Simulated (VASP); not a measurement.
# Rb (P6_3/mmc) in VASP: a series of runs

The runs below take Rb through relaxation of cell and atoms, single point, with LDA.

All numbers are computed with VASP 6.6.1; they aren't measurements. Logs are shortened: lines on timing, memory, paths and dates and some standing lists are left out, and cuts for length are marked.

## (1) The cell of the first run

The structure is hexagonal, space group P6_3/mmc (No. 194). The conventional cell has a = 4.990 Å, b = 4.990 Å, c = 8.149 Å, α = 90.00°, β = 90.00°, γ = 120.00°.

This isn't the form of Rb at room conditions, which is bcc.

## (2) Relaxation of cell and atoms, LDA

Contents of INCAR:

```
  ALGO = Normal
  EDIFF = 1E-7
  EDIFFG = -0.02
  ENCUT = 500
  GGA = CA
  GGA_COMPAT = False
  IBRION = 2
  ISIF = 3
  ISMEAR = -1
  LASPH = True
  LCHARG = False
  LREAL = False
  LWAVE = False
  NELM = 120
  NELMIN = 4
  NSW = 60
  PREC = Accurate
  SIGMA = 0.05
```

Contents of KPOINTS:

```
k-points
0
Gamma
  5 5 3
```

Contents of POSCAR:

```
Rb
1.0
    4.9900000000      0.0000000000      0.0000000000
   -2.4950000000      4.3214667649      0.0000000000
    0.0000000000      0.0000000000      8.1486700000
Rb
2
Direct
    0.3333333333      0.6666666667      0.2500000000
    0.6666666667      0.3333333333      0.7500000000
```

Potentials or basis: VASP PAW LDA potentials, release 64 (Rb_sv).

Started as:

```bash
cat potpaw_LDA.64/Rb_sv/POTCAR > POTCAR
mpirun -np 1 vasp_std > vasp.out
```

OUTCAR:

```text
EDIFF = 1E-7
   EDIFFG = -0.02
   ENCUT = 500
   GGA = CA
   IBRION = 2
   ISIF = 3
   ISMEAR = -1
   LASPH = True
   LREAL = False
   NELM = 120
   NELMIN = 4
   NSW = 60
   PREC = Accurate

 ion  position               nearest neighbor table
   1  0.333  0.667  0.250-   2 4.99   2 4.99   2 4.99   2 4.99   2 4.99   2 4.99
   2  0.667  0.333  0.750-   1 4.99   1 4.99   1 4.99   1 4.99   1 4.99   1 4.99

  LATTYP: Found a hexagonal cell.
 ALAT       =     4.9900000000
 C/A-ratio  =     1.6330000000

  Lattice vectors:

 A1 = (   4.9900000000,   0.0000000000,   0.0000000000)
 A2 = (  -2.4950000000,   4.3214667649,   0.0000000000)
 A3 = (   0.0000000000,   0.0000000000,   8.1486700000)

Analysis of symmetry for initial positions (statically):
=====================================================================
 Subroutine PRICEL returns:
 Original cell was already a primitive cell.

 Routine SETGRP: Setting up the symmetry group for a
 hexagonal supercell.

 Subroutine GETGRP returns: Found 24 space group operations
 (whereof 12 operations were pure point group operations)
 out of a pool of 24 trial point group operations.

The static configuration has the point symmetry D_3d.
 The point group associated with its full space group is D_6h.

Analysis of symmetry for dynamics (positions and initial velocities):
=====================================================================
 Subroutine PRICEL returns:
 Original cell was already a primitive cell.

 Routine SETGRP: Setting up the symmetry group for a
 hexagonal supercell.

 Subroutine GETGRP returns: Found 24 space group operations
 (whereof 12 operations were pure point group operations)
 out of a pool of 24 trial point group operations.

The dynamic configuration has the point symmetry D_3d.
 The point group associated with its full space group is D_6h.

 Subroutine INISYM returns: Found 24 space group operations
 (whereof 12 operations are pure point group operations),
 and found     1 'primitive' translations

----------------------------------------------------------------------------------------

                                     Primitive cell

  volume of cell :     175.7189

  direct lattice vectors                    reciprocal lattice vectors
     4.990000000  0.000000000  0.000000000     0.200400802  0.115701457  0.000000000
    -2.495000000  4.321466765  0.000000000     0.000000000  0.231402914  0.000000000
     0.000000000  0.000000000  8.148670000     0.000000000  0.000000000  0.122719413

  length of vectors
     4.990000000  4.990000000  8.148670000     0.231402914  0.231402914  0.122719413

  position of ions in fractional coordinates (direct lattice)
     0.333333333  0.666666667  0.250000000
     0.666666667  0.333333333  0.750000000

  ion indices of the primitive-cell ions
   primitive index   ion index
                 1           1
                 2           2

----------------------------------------------------------------------------------------

 KPOINTS: k-points

Automatic generation of k-mesh.
 Grid dimensions read from file:
 generate k-points for:    5    5    3

 Generating k-lattice:

  Cartesian coordinates                     Fractional coordinates (reciprocal lattice)
     0.040080160  0.023140291  0.000000000     0.200000000  0.000000000  0.000000000
     0.000000000  0.046280583  0.000000000     0.000000000  0.200000000  0.000000000
     0.000000000  0.000000000  0.040906471     0.000000000  0.000000000  0.333333333

  Length of vectors
     0.046280583  0.046280583  0.040906471

  Shift w.r.t. Gamma in fractional coordinates (k-lattice)
     0.000000000  0.000000000  0.000000000

 Subroutine IBZKPT returns following result:
 ===========================================

 Found     10 irreducible k-points:

 Following reciprocal coordinates:
            Coordinates               Weight
  0.000000  0.000000  0.000000      1.000000
  0.200000  0.000000  0.000000      6.000000
  0.400000 -0.000000  0.000000      6.000000
  0.200000  0.200000  0.000000      6.000000
  0.400000  0.200000  0.000000      6.000000
  0.000000  0.000000  0.333333      2.000000
  0.200000  0.000000  0.333333     12.000000
  0.400000 -0.000000  0.333333     12.000000
  0.200000  0.200000  0.333333     12.000000
  0.400000  0.200000  0.333333     12.000000
   k-points           NKPTS =     10   k-points in BZ     NKDIM =     10   number of bands    NBANDS=     13
   number of dos      NEDOS =    301   number of ions     NIONS =      2
   total plane-waves  NPLWV =  77760
   dimension x,y,z NGX =    36 NGY =   36 NGZ =   60
   dimension x,y,z NGXF=    72 NGYF=   72 NGZF=  120
   ions per type =               2
   NGX,Y,Z   is equivalent  to a cutoff of  11.99, 11.99, 12.24 a.u.
   NGXF,Y,Z  is equivalent  to a cutoff of  23.99, 23.99, 24.48 a.u.
 SYSTEM =  unknown system
   PREC   = accura    normal or accurate (medium, high low for compatibility)
   ISTART =      0    job   : 0-new  1-cont  2-samecut
   ICHARG =      2    charge: 1-file 2-atom 10-const
   ISPIN  =      1    spin polarized calculation?
   LNONCOLLINEAR =      F non collinear calculations
   LSORBIT =      F    spin-orbit coupling
   LASPH  =      T    aspherical Exc in radial PAW
   ENCUT  =  500.0 eV  36.75 Ry    6.06 a.u.   9.10  9.10 14.86*2*pi/ulx,y,z
   NELM   =    120;   NELMIN=  4; NELMDL= -5     # of ELM steps
   EDIFF  = 0.1E-06   stopping-criterion for ELM
   LREAL  =      F    real-space projection
   EDIFFG = -.2E-01   stopping-criterion for IOM
   NSW    =     60    number of steps for IOM
   IBRION =      2    ionic relax: 0-MD 1-quasi-New 2-CG
   NFREE  =      1    steps in history (QN), initial steepest desc. (CG)
   ISIF   =      3    stress and relaxation
   ISYM   =      2    0-nonsym 1-usesym 2-fastsym
   POTIM  = 0.5000    time-step for ionic-motion
   TEBEG  =    0.0;   TEEND  =   0.0 temperature during run
   PSTRESS=    0.0 pullay stress
   NELECT =      18.0000    total number of electrons
   NUPDOWN=      -1.0000    fix difference up-down
   EMIN   =  10.00;   EMAX   =-10.00  energy-range for DOS
   EFERMI =   0.00;   METHOD = LEGACY
   ISMEAR =    -1;   SIGMA  =   0.05  broadening in eV -4-tet -1-fermi 0-gaus
   EFERMI_NEDOS =   21; number of points for ismear=-14 and -15
   IALGO  =     38    algorithm
   IMIX   =      4    mixing-type and parameters
     AMIX     =   0.40;   BMIX     =  1.00
     AMIX_MAG =   1.60;   BMIX_MAG =  1.00
  volume/ion in A,a.u.               =      87.86       592.90
  Fermi-wavevector in a.u.,A,eV,Ry     =   0.765995  1.447521  7.983205  0.586749
  Thomas-Fermi vector in A             =   1.866238
   LORBIT       =      0    0 simple, 1 ext, 2 COOP (PROOUT), +10 PAW based schemes
   GGA     = CA    functional components
   LHFCALC =     F    Hartree Fock is set to
   AEXX    =    0.0000 exact exchange contribution
   IVDW    =     0    specifies the selected vdW correction
   LEPSILON=     F    determine dielectric tensor
   LRPA    =     F    only Hartree local field effects (RPA)
 conjugate gradient relaxation of ions
 non-spin polarized calculation
  energy-cutoff  :      500.00
  volume of cell :      175.72
 maximum number of plane-waves:      4471
   NGX = 19   NGY = 19   NGZ = 29

--------------------------------------- Ionic step        1  -------------------------------------------

 number of electron      18.0000000 magnetization

 Free energy of the ion-electron system (eV)
  ---------------------------------------------------
  ext. energy  EPLUGINS =         0.00000000
  ---------------------------------------------------
  free energy    TOTEN  =        -2.14206759 eV

  energy without entropy =       -2.13048794  energy(sigma->0) =       -2.13627776

 E-fermi :  -0.0296     XC(G=0):  -5.7663

 val. band max:       -0.0503261053   @ k =   0.0000   0.0000   0.0000
 cond. band min:       0.0205425845   @ k =   0.2000   0.2000   0.3333
 fundamental gap:      0.0708686899
 Fermi energy:        -0.0295739517

 k-point     1 :       0.0000    0.0000    0.0000
  band No.  band energies     occupation
      1     -28.9039      2.00000
      2     -28.8992      2.00000
      3     -13.1120      2.00000
      4     -13.0169      2.00000
      5     -13.0169      2.00000
      6     -13.0018      2.00000
      7     -13.0018      2.00000
      8     -13.0017      2.00000
      9      -2.1632      2.00000
     10      -0.0503      1.20459
     11       0.6098      0.00001
     12       3.3020      0.00000
     13       3.3238      0.00000

 k-point     2 :       0.2000    0.0000    0.0000
  band No.  band energies     occupation
      1     -28.9024      2.00000
      2     -28.8985      2.00000
      3     -13.0986      2.00000
      4     -13.0459      2.00000
      5     -13.0314      2.00000
      6     -13.0259      2.00000
      7     -13.0072      2.00000
      8     -13.0067      2.00000
      9      -1.7587      2.00000
     10       0.3826      0.00053
     11       0.7173      0.00000
[... 258 lines left out ...]
 POSITION                                       TOTAL-FORCE (eV/Angst)
 -----------------------------------------------------------------------------------
     -0.00000      2.66666      1.90985        -0.000000     -0.000000     -0.000000
      2.30939      1.33333      5.72955         0.000000      0.000000      0.000000
 -----------------------------------------------------------------------------------
    total drift:                               -0.000000      0.000000     -0.000000

  FREE ENERGIE OF THE ION-ELECTRON SYSTEM (eV)
  ---------------------------------------------------
  free  energy   TOTEN  =        -2.1542679480 eV

  energy  without entropy=       -2.1437250484  energy(sigma->0) =       -2.14899650

--------------------------------------- Ionic step        5  -------------------------------------------

 number of electron      18.0000000 magnetization

 Free energy of the ion-electron system (eV)
  ---------------------------------------------------
  ext. energy  EPLUGINS =         0.00000000
  ---------------------------------------------------
  free energy    TOTEN  =        -2.16929710 eV

  energy without entropy =       -2.15844154  energy(sigma->0) =       -2.16386932

 E-fermi :   0.2764     XC(G=0):  -6.1026

 val. band max:        0.1974580603   @ k =   0.0000   0.0000   0.0000
 cond. band min:       0.3307768744   @ k =   0.2000   0.2000   0.3333
 fundamental gap:      0.1333188141
 Fermi energy:         0.2763709822

 k-point     1 :       0.0000    0.0000    0.0000
  band No.  band energies     occupation
      1     -28.5473      2.00000
      2     -28.5390      2.00000
      3     -12.7948      2.00000
      4     -12.6481      2.00000
      5     -12.6481      2.00000
      6     -12.6281      2.00000
      7     -12.6264      2.00000
      8     -12.6264      2.00000
      9      -2.0413      2.00000
     10       0.1975      1.65792
     11       0.9799      0.00000
     12       3.7094      0.00000
     13       3.7102      0.00000

 k-point     2 :       0.2000    0.0000    0.0000
  band No.  band energies     occupation
      1     -28.5446      2.00000
      2     -28.5377      2.00000
      3     -12.7741      2.00000
      4     -12.6941      2.00000
      5     -12.6732      2.00000
      6     -12.6620      2.00000
      7     -12.6359      2.00000
      8     -12.6341      2.00000
      9      -1.5854      2.00000
     10       0.6815      0.00061
     11       1.0547      0.00000
[... 150 lines left out ...]
 POSITION                                       TOTAL-FORCE (eV/Angst)
 -----------------------------------------------------------------------------------
     -0.00000      2.75607      1.96297         0.000000     -0.000000      0.000000
      2.38683      1.37804      5.88890         0.000000      0.000000     -0.000000
 -----------------------------------------------------------------------------------
    total drift:                               -0.000000      0.000000     -0.000000

  FREE ENERGIE OF THE ION-ELECTRON SYSTEM (eV)
  ---------------------------------------------------
  free  energy   TOTEN  =        -2.1692970973 eV

  energy  without entropy=       -2.1584415418  energy(sigma->0) =       -2.16386932

 reached required accuracy - stopping structural energy minimisation
```

Wall time 86 s (1 thread of Intel Xeon (Emerald Rapids), shared host); peak memory 0.21 GiB.

What came out:

| Quantity | Value |
| --- | --- |
| Free energy | -2.1693 eV |
| Relaxed volume | 77.48 Å³/atom |
| Relaxed cell | a = 4.774 Å, b = 4.774 Å, c = 7.852 Å, α = 90.00°, β = 90.00°, γ = 120.00° |
| Space group after relaxing (to 0.1 Å) | P6_3/mmc (No. 194) |
| Energy gained by relaxing | 13.6 meV/atom |
| Ionic steps | 5 |
| Pressure after relaxing | 0.0 GPa |
| Band gap on the k mesh | zero (bands 9 and 10 overlap by 1.46 eV) |

The path:
| step | energy change (eV) | largest force (eV/Å) | pressure (GPa) | volume (Å³) |
| --- | --- | --- | --- | --- |
| 1 | 0.0000 | 0.0000 | -0.37 | 175.72 |
| 2 | -0.0107 | 0.0000 | -0.30 | 170.65 |
| 3 | -0.0248 | 0.0000 | -0.13 | 160.40 |
| 4 | -0.0122 | 0.0000 | 0.39 | 141.14 |
| 5 | -0.0272 | 0.0000 | -0.01 | 154.96 |

Final structure:
```
Rb
1.0
     4.77366    0.00000    0.00000
    -2.38683    4.13411    0.00000
     0.00000    0.00000    7.85187
Rb
2
Cartesian
  0.0000 2.7561 1.9630
  2.3868 1.3780 5.8889
```

Levels at points of the mesh, in eV from the Fermi level:
```
           k point  band 6  band 7  band 8  band 9  band 10  band 11  band 12  band 13
(0.00, 0.00, 0.00)  -12.90  -12.90  -12.90   -2.32    -0.08     0.70     3.43     3.43
```

## (3) Single point, LDA

This run uses another cell than the first one, of 78.78 Å³/atom.

Contents of INCAR:

```
ALGO = Normal
EDIFF = 1E-6
ENCUT = 500
GGA = CA
GGA_COMPAT = F
ISIF = 2
ISMEAR = -1
LASPH = T
LCHARG = F
LREAL = F
LWAVE = F
NBANDS = 16
NELM = 120
PREC = Accurate
SIGMA = 0.05
```

KPOINTS is that of step 2.

Contents of POSCAR:

```
Rb
1.0
    4.7938166701      0.0000000000      0.0000000000
   -2.3969083351      4.1515670174      0.0000000000
    0.0000000000      0.0000000000      7.9170321874
Rb
2
Direct
    0.3333333333      0.6666666667      0.2500000000
    0.6666666667      0.3333333333      0.7500000000
```

Potentials or basis: VASP PAW LDA potentials, release 64 (Rb_sv).

Started as:

```bash
cat potpaw_LDA.64/Rb_sv/POTCAR > POTCAR
mpirun -np 1 vasp_std > vasp.out
```

Wall time 14 s (1 thread of Intel Xeon 8481C, shared host); peak memory 0.2 GiB.

It converged, with:

| Property | Result |
| --- | --- |
| Free energy | -2.1684 eV |
| Pressure | -0.1 GPa |
| Band gap on the k mesh | zero (bands 9 and 10 overlap by 1.46 eV) |

Levels at points of the mesh, in eV from the Fermi level:
```
           k point  band 7  band 8  band 9  band 10  band 11  band 12
(0.00, 0.00, 0.00)  -12.91  -12.91   -2.29    -0.08     0.68     3.42
```

The gap in the log of VASP goes by the Fermi energy; the results here count the filled bands.